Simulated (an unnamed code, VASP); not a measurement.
# One calculation of Ba, two programs

Contents of INCAR:

```
ALGO     = Normal         # electronic algorithm
EDIFF    = 1E-7           # SCF threshold, eV
ENCUT    = 520            # plane-wave cutoff, eV
GGA      = PE             # functional
GGA_COMPAT= F            
ISIF     = 2              # what is computed and relaxed
ISMEAR   = -1             # smearing method
LASPH    = T              # aspherical terms in the spheres
LCHARG   = F              # write CHGCAR
LORBIT   = 11             # projections on sites
LORBMOM  = T            
LREAL    = F              # projectors in reciprocal space
LSORBIT  = T              # spin-orbit coupling
LWAVE    = F              # write WAVECAR
MAGMOM   = 0 0 0          # initial moments
NBANDS   = 21             # bands
NELM     = 150            # most SCF steps
PREC     = Accurate       # precision mode
SIGMA    = 0.05           # smearing width, eV
```

The input KPOINTS:

```
k-points
0
Gamma
  14 14 14
```

Contents of POSCAR:

```
Ba
1.0
   -2.5104485042      2.5104485042      2.5104485042
    2.5104485042     -2.5104485042      2.5104485042
    2.5104485042      2.5104485042     -2.5104485042
Ba
1
Direct
    0.0000000000      0.0000000000      0.0000000000
```

Input for the unnamed code:

```yaml
crystal:
  lattice:
    - [-2.5104485042, 2.5104485042, 2.5104485042]
    - [2.5104485042, -2.5104485042, 2.5104485042]
    - [2.5104485042, 2.5104485042, -2.5104485042]
  atoms:
    - { symbol: Ba, position: [0.0, 0.0, 0.0] }
kpoints:
  mp_grid: { grid: [14, 14, 14] }
scf:
  occupations: { method: fermi_dirac, width: 0.05 }
hamiltonian:
  xc: pbe
  pseudopotentials: { kind: all_electron, lapw: { basis_error: 0.0005 } }
output:
  forces: true
  stress: true
  eigenvalues: true
magnetization:
  noncollinear: true
  spin_orbit: true
```

Alike in both runs: task single point; functional PBE; k mesh 14 × 14 × 14; occupations fermi-dirac, width 0.05 eV; non-collinear spin, spin-orbit coupling.

|  | VASP | unnamed code |
| --- | --- | --- |
| version | VASP 6.6.1 | unnamed code |
| potentials or method | VASP PAW PBE potentials, release 64 (Ba_sv), cutoff 520 eV | all-electron LAPW |

|  | VASP | unnamed code | unnamed code less VASP |
| --- | --- | --- | --- |
| pressure (GPa) | 0.0 | 0.0 | -0.03 |

The unnamed code ran all-electron here, and VASP with PAW potentials.

Run times:

|  | unnamed code | VASP |
| --- | --- | --- |
| wall time | 45 s | not given |
| run on | 1 thread | 1 core |
| processor | Arm Neoverse V2 | Intel Xeon Platinum 8488C (Sapphire Rapids) |
| launch command | `dft run input.yaml --threads 1 --pin off --max-ram 3072MiB --backend cpu --events-out ev --progress --plain --runs-dir out` | `mpirun -np 1 vasp_ncl > vasp.out` |

Each run was timed once on a shared host, so it is rough. A time includes anything else that the run computed. The unnamed code was a development build. These times show the scale of the cost.
